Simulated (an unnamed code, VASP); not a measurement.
## One calculation of B3As5, two programs

```xyz
8
Lattice="6.4790 0.0000 0.0000 -3.2395 5.6109 0.0000 0.0000 0.0000 5.0052" Properties=species:S:1:pos:R:3 pbc="T T T"
B     5.5523    0.0000    5.0481
B    -2.7762    4.8085    5.0481
B     0.4633    0.8025    5.0481
As    0.0000    3.7406    4.2513
As    3.2395    1.8703    4.2513
As    2.3135    0.0000    0.7320
As   -1.1567    2.0035    0.7320
As    2.0827    3.6074    0.7320
```

Alike in both runs: functional PBE; k mesh 3 × 3 × 3; occupations gaussian, width 0.2 eV; no spin polarisation.

The unnamed code relaxed the structure, and its values are those at the end. VASP's run is a single point on that final structure, the one shown.

|  | VASP | unnamed code |
| --- | --- | --- |
| version | VASP 6.6.1 | unnamed code |
| potentials or method | VASP PAW PBE potentials, release 64 (B, As) | scalar-relativistic, plane waves, PAW |
| plane-wave cutoff (eV) | 500 | 420 |
| valence electrons in the cell | 34 | 84 |

|  | VASP | unnamed code | unnamed code less VASP |
| --- | --- | --- | --- |
| gap on the k mesh at the Fermi level (eV) | none | none | - |
| pressure (GPa) | 0.6 | 0.4 | -0.25 |
| rms of the force components (eV/Å) | 0.040 | 0.016 | -0.0232 |

A gap of «none» marks a metal or a gap that the smearing closes. The functional is the same, so the differences come from potentials, cutoffs and numerics. VASP's potentials hold 34 valence electrons a cell and the unnamed code's 84, so a difference there can come from the potentials and not from the codes.

The k mesh is coarse, so the values compare programs but aren't converged.

Run times:

|  | unnamed code | VASP |
| --- | --- | --- |
| wall time | 34 s | not given |
| run on | 1 thread | 1 core |
| processor | Intel Xeon 6975P-C (Granite Rapids) | Intel Xeon (Emerald Rapids) |
| launch command | `dft run input.yaml --threads 1 --pin off --max-ram 2560MiB --backend cpu --events-out ev --progress --plain --runs-dir out` | `mpirun -np 1 vasp_std > vasp.out` |

Each run was timed once on a shared host, so it is rough. The unnamed code's time covers its whole relaxation, of 11 steps. The unnamed code was a development build.
